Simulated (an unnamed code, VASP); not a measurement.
Two plane-wave programs on Ir3O

INCAR

```
SYSTEM = Ir3O
PREC     = Accurate       ! precision mode
ENCUT    = 600            ! plane-wave cutoff, eV
EDIFF    = 1E-6           ! SCF threshold, eV
ISMEAR   = 0              ! smearing method
SIGMA    = 0.1            ! smearing width, eV
LREAL    = .FALSE.        ! projectors in reciprocal space
LASPH    = .TRUE.         ! aspherical terms in the spheres
NELM     = 150            ! most SCF steps
ALGO     = Normal         ! electronic algorithm
ISIF     = 3              ! what is computed and relaxed
LWAVE    = .FALSE.        ! write WAVECAR
LCHARG   = .FALSE.        ! write CHGCAR
ISPIN    = 2              ! spin polarisation
MAGMOM   = 1 1 1 0        ! initial moments
LORBIT   = 11             ! projections on sites
LMAXMIX  = 4              ! l up to which the mixer works
GGA      = PE             ! functional
IBRION   = 2              ! ionic algorithm
NSW      = 90             ! ionic steps
EDIFFG   = -0.04          ! ionic threshold
```

Contents of KPOINTS:

```
Automatic mesh
0
G
  6 6 4
  0 0 0
```

POSCAR

```
Ir3O
1.0
    2.6782734400      0.0000000000      0.0000000000
   -1.3391367200      2.3194528400      0.0000000000
    0.0000000000      0.0000000000      6.7386237700
Ir O
3 1
Direct
    0.3333333300      0.6666666700      0.5000000000
    0.0000000000      0.0000000000      0.8033263700
    0.0000000000      0.0000000000      0.1966736300
    0.3333333300      0.6666666700      0.0000000000
```

Input for the unnamed code:

```yaml
crystal:
  lattice:
    - [2.67827344, 0.0, 0.0]
    - [-1.33913672, 2.31945284, 0.0]
    - [0.0, 0.0, 6.73862377]
  atoms:
    - { symbol: Ir, position: [0.33333333, 0.66666667, 0.5], spin: 1.0 }
    - { symbol: Ir, position: [0.0, 0.0, 0.80332637], spin: 1.0 }
    - { symbol: Ir, position: [0.0, 0.0, 0.19667363], spin: 1.0 }
    - { symbol: O, position: [0.33333333, 0.66666667, 0.0] }
basis:
  ecutwfc: 420
kpoints:
  mp_grid: { grid: [6, 6, 4] }
hamiltonian:
  xc: pbe
scf:
  occupations: { method: gaussian, width: 0.1 }
  lower_state_search: "off"
output:
  forces: true
  stress: true
  eigenvalues: true
  populations: true
magnetization:
  spin_polarized: true
relax:
  adjacent_minimum: "off"
  f_tol: 0.04
  max_steps: 70
  cell: { stress_tol: 0.4 }
```

Change from the starting cell: species swapped into the Tc3N type (P-6m2, No. 187).

Alike in both runs: task relaxation of cell and atoms; functional PBE; k mesh 6 × 6 × 4; occupations gaussian, width 0.1 eV; collinear spin.

```csv
,VASP,unnamed code
version,VASP 6.6.1,unnamed code
potentials or method,"VASP PAW PBE potentials, release 64 (Ir, O), cutoff 600 eV","scalar-relativistic, plane waves, PAW"
valence electrons in the cell,33,57
```

The unnamed code gave:

| Item | Value |
| --- | --- |
| gap on the k mesh at the Fermi level, each at its own relaxed structure (eV) | none |
| net moment per atom (μB) | 0.00 |
| relaxed volume (Å³/atom) | 12.91 |
| relaxed cell length with the largest relative difference (Å) | 2.765 |

Q: What did VASP give for the same quantities?

A: gap on the k mesh at the Fermi level, each at its own relaxed structure (eV): none; net moment per atom (μB): 0.00; relaxed volume (Å³/atom): 12.94; relaxed cell length with the largest relative difference (Å): 2.769.

A gap of «none» marks a metal or a gap that the smearing closes. VASP's potentials hold 33 valence electrons a cell and the unnamed code's 57, so a difference there can come from the potentials and not from the codes. The unnamed code's warnings: seeded moment not kept.

The k mesh is coarse, so the values compare programs but aren't converged. Neither program's run includes spin-orbit coupling. Noted on VASP's run: the volume moved by over 15 %.

How long it took:

|  | unnamed code | VASP |
| --- | --- | --- |
| wall time | 70 s | not given |
| run on | 1 thread | 1 core |
| processor | Arm Neoverse V1 | Intel Xeon Platinum 8259CL (Skylake/Cascade Lake) |
| launch command | `dft run input.yaml --threads 1 --pin off --max-ram 2560MiB --backend cpu --events-out ev --progress --plain --runs-dir out` | `mpirun -np 1 vasp_std > vasp.out` |

Each run was timed once on a host shared with other jobs, which can slow it. The unnamed code's time covers its whole relaxation, of 9 steps. The unnamed code was a development build.
